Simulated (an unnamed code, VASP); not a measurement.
## N in VASP and in the unnamed code

```
N
1.0
     3.62900    0.00000    0.00000
    -1.81450    3.14281    0.00000
     0.00000    0.00000    5.89000
N
2
Direct
  0.36407 0.68917 0.23302
  0.66667 0.33333 0.75000
```

Alike in both runs: task single point; functional r2SCAN; k mesh 6 × 6 × 4; occupations gaussian, width 0.05 eV; collinear spin.

|  | VASP | unnamed code |
| --- | --- | --- |
| version | VASP 6.6.1 | unnamed code |
| potentials or method | VASP PAW PBE potentials, release 64 (N) | scalar-relativistic, plane waves, PAW |
| plane-wave cutoff (eV) | 520 | 500 |
| valence electrons in the cell | 10 | 10 |

The unnamed code gave:

* gap on the k mesh at the Fermi level (eV): 3.92
* least direct gap on the mesh (eV): 3.92
* pressure (GPa): 0.3
* rms of the force components (eV/Å): 0.013
* net moment per atom (μB): 3.00
* size of the moment on the site where the two differ most (μB): 2.89

What did VASP give for the same quantities?

gap on the k mesh at the Fermi level (eV): 3.92; least direct gap on the mesh (eV): 3.92; pressure (GPa): 0.2; rms of the force components (eV/Å): 0.014; net moment per atom (μB): 3.00; size of the moment on the site where the two differ most (μB): 1.99.

VASP's potentials were made for PBE, not for r2SCAN. Site moments also hang on the region over which each program counts them. Atom by atom the forces differ by 0.000 eV/Å (rms over components). The unnamed code's warnings: stability check not made.

Run times:

- unnamed code: 59 s of wall time on 1 thread of an Arm Neoverse N1, started by `dft run input.yaml --threads 1 --pin off --max-ram 2560MiB --backend cpu --events-out ev --progress --plain --runs-dir out`.

Each time is that of a single run on a shared host, so it is rough. A time includes anything else that the run computed. The unnamed code was a development build. These times show the scale of the cost.
